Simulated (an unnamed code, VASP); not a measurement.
# La2SnO4: VASP beside the unnamed code

```
La Sn O
1.0
    -2.14237    2.14237    6.36886
     2.14237   -2.14237    6.36886
     2.14237    2.14237   -6.36886
La Sn O
2 1 4
Cartesian
  0.0000 0.0000 4.3432
  0.0000 0.0000 8.3945
  0.0000 0.0000 0.0000
  0.0000 2.1424 0.0000
  2.1424 0.0000 0.0000
  0.0000 2.1424 3.1844
  2.1424 0.0000 3.1844
```

Change from the starting cell: species swapped into the In2CuO4 type (I4/mmm, No. 139).

Alike in both runs: functional PBE; k mesh 4 × 4 × 4; occupations gaussian, width 0.15 eV; no spin polarisation.

The unnamed code relaxed the structure, and its values are those at the end. VASP's run is a single point on that final structure, the one shown.

|  | VASP | unnamed code |
| --- | --- | --- |
| version | VASP 6.6.1 | unnamed code |
| potentials or method | VASP PAW PBE potentials, release 64 (La, Sn_d, O) | scalar-relativistic, plane waves, PAW |
| plane-wave cutoff (eV) | 520 | 420 |
| valence electrons in the cell | 60 | 60 |

The unnamed code gave:

- gap on the k mesh at the Fermi level (eV): 0.09
- least direct gap on the mesh (eV): 0.40
- pressure (GPa): -0.2
- rms of the force components (eV/Å): 0.001

**Question.** Which values does VASP return?

**Answer.** gap on the k mesh at the Fermi level (eV): 0.09; least direct gap on the mesh (eV): 0.40; pressure (GPa): -0.3; rms of the force components (eV/Å): 0.005.

With one functional, cell and mesh, what is left measures potentials, basis and numerics.

The k mesh is coarse, so the values compare programs but aren't converged. Neither program's run includes spin-orbit coupling.

Cost of the runs:

- unnamed code: 10 s of wall time on 1 thread of an AMD EPYC 9R45 (Zen 5), started by `dft run input.yaml --threads 1 --pin off --max-ram 2560MiB --backend cpu --events-out ev --progress --plain --runs-dir out`.

Each time is that of a single run on a shared host, so it is rough. The unnamed code's time covers its whole relaxation, of 5 steps. The unnamed code was a development build. These times show the scale of the cost.
